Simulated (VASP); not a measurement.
Input of a VASP 6.6.1 run:

INCAR

```
SYSTEM = TmB2Ru2
  PREC = Accurate
  ENCUT = 520
  EDIFF = 1E-6
  ISMEAR = -1
  SIGMA = 0.1
  LREAL = .False.
  LASPH = .True.
  NELM = 100
  ALGO = Normal
  ISIF = 2
  LWAVE = .False.
  LCHARG = .True.
  GGA = PE
  LELF = .True.
  LVHAR = .True.
  NBANDS = 36
```

KPOINTS

```
Automatic mesh
0
Gamma
  5 5 4
  0.5 0 0.5
```

File POSCAR:

```
TmB2Ru2
1.0
    0.0138240000      3.7233050000     -0.0314630000
    3.8000540000      0.0138240000     -0.0671700000
    1.9852920000      1.9052650000     -4.4440180000
Tm B Ru
1 2 2
Direct
    0.0063390000      0.0261160000      0.9942000000
    0.3814750000      0.4092720000      0.2310990000
    0.6293440000      0.6553780000      0.7246310000
    0.7654450000      0.2101130000      0.4808520000
    0.1856320000      0.7414980000      0.5174110000
```

Potentials or basis: VASP PAW PBE potentials, release 64 (Tm, B, Ru_pv).

Command:

```bash
$ cat potpaw_PBE.64/Tm/POTCAR potpaw_PBE.64/B/POTCAR potpaw_PBE.64/Ru_pv/POTCAR > POTCAR
$ mpirun -np 1 vasp_std > vasp.out
```

(1) Predict the band gap on the k mesh.

(2) What does it give for the largest force?

(3) Estimate the pressure.

Results:

(1) zero (an odd number of electrons rules out a gap without spin polarisation).

(2) 6.342 eV/Å.

(3) 22.8 GPa.

Caveat: the k points lie up to 0.37 Å⁻¹ apart, too coarse for converged energies and pressures of a metal; spin-orbit coupling is left out, which moves the levels of the heavy elements; semilocal functionals describe open f shells poorly, which spoils levels, moments and volumes; forces of over 1 eV/Å act on the atoms, so gaps and moduli don't describe the material at rest.

Time and hardware: the PBE single point behind this (5 atoms in its input) took 6.4 min on one MPI rank of Intel Xeon Platinum 8488C (Sapphire Rapids). The host was shared with other jobs.
